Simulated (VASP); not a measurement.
Write the native input for VASP 6.6.1 that does the following.

```yaml
Task: single point
Functional: r2SCAN
Potentials_or_basis: VASP PAW PBE potentials, release 64 (Mo_sv, Te)
Cutoff: 520 eV
k_mesh: 12 × 12 × 1
Occupations: gaussian, width 0.01 eV
Spin: no spin polarisation
Dipole_correction: yes
Further_INCAR_settings: ALGO = Normal; EDIFF = 1e-07; NBANDS = 20
```

Te2Mo, a slab with vacuum:

```
Mo Te
1.0
     3.45452    0.00000    0.00000
    -1.72726    2.99170    0.00000
     0.00000    0.00000   31.53418
Mo Te
1 2
Cartesian
  0.0000 1.9945 9.0000
  1.7273 0.9972 10.8290
  1.7273 0.9972 7.1710
```

This cell differs from its parent crystal: strain -3.0%.

One way to write it, as run:

POSCAR

```
Te2Mo
1.0
    3.4545206481      0.0000000000      0.0000000000
   -1.7272603240      2.9917026392      0.0000000000
    0.0000000000      0.0000000000     31.5341825584
Mo Te
1 2
Direct
    0.3333333333      0.6666666667      0.2854045759
    0.6666666667      0.3333333333      0.3434055436
    0.6666666667      0.3333333333      0.2274036083
```

INCAR.step1

```
PREC     = Accurate       # precision mode
ENCUT    = 520            # plane-wave cutoff, eV
ISMEAR   = 0              # smearing method
SIGMA    = 0.01           # smearing width, eV
LREAL    = False          # projectors in reciprocal space
LASPH    = True           # aspherical terms in the spheres
NELM     = 80             # most SCF steps
LDIPOL   = True         
IDIPOL   = 3            
DIPOL    = 0.5 0.5 0.285
NBANDS   = 20             # bands
GGA      = PE             # functional
ALGO     = Normal         # electronic algorithm
EDIFF    = 1E-4           # SCF threshold, eV
LWAVE    = True           # write WAVECAR
LCHARG   = False          # write CHGCAR
```

INCAR.step2

```
PREC     = Accurate       # precision mode
ENCUT    = 520            # plane-wave cutoff, eV
EDIFF    = 1E-7           # SCF threshold, eV
ISMEAR   = 0              # smearing method
SIGMA    = 0.01           # smearing width, eV
LREAL    = False          # projectors in reciprocal space
LASPH    = True           # aspherical terms in the spheres
NELM     = 80             # most SCF steps
ALGO     = Normal         # electronic algorithm
ISIF     = 2              # what is computed and relaxed
LWAVE    = False          # write WAVECAR
LCHARG   = False          # write CHGCAR
LDIPOL   = True         
IDIPOL   = 3            
DIPOL    = 0.5 0.5 0.285
METAGGA  = R2SCAN         # meta-GGA
LMIXTAU  = True         
NBANDS   = 20             # bands
ISTART   = 1
```

KPOINTS

```
regular mesh
0
Gamma
  12 12 1
```

Potentials or basis: VASP PAW PBE potentials, release 64 (Mo_sv, Te).

The run is started by

```bash
$ cat potpaw_PBE.64/Mo_sv/POTCAR potpaw_PBE.64/Te/POTCAR > POTCAR
$ cp INCAR.step1 INCAR
$ mpirun -np 1 vasp_std > vasp.out
$ cp INCAR.step2 INCAR
$ mpirun -np 1 vasp_std > vasp.out
```

Results of the run:

```yaml
Largest_force: 0.028 eV/Å
Band_gap_on_the_k_mesh: 1.34 eV, indirect (least direct gap 1.40 eV)
```

Caveat: the cell differs from its parent crystal (strain -3.0%); the PAW data sets were made with another functional, which shifts forces and pressure a little; spin-orbit coupling is left out, which moves the levels of the heavy elements.

Run time: 7.5 min on 1 thread of Intel(R) Xeon(R) 6975P-C (Granite Rapids), on a shared host, peak memory 0.55 GiB.
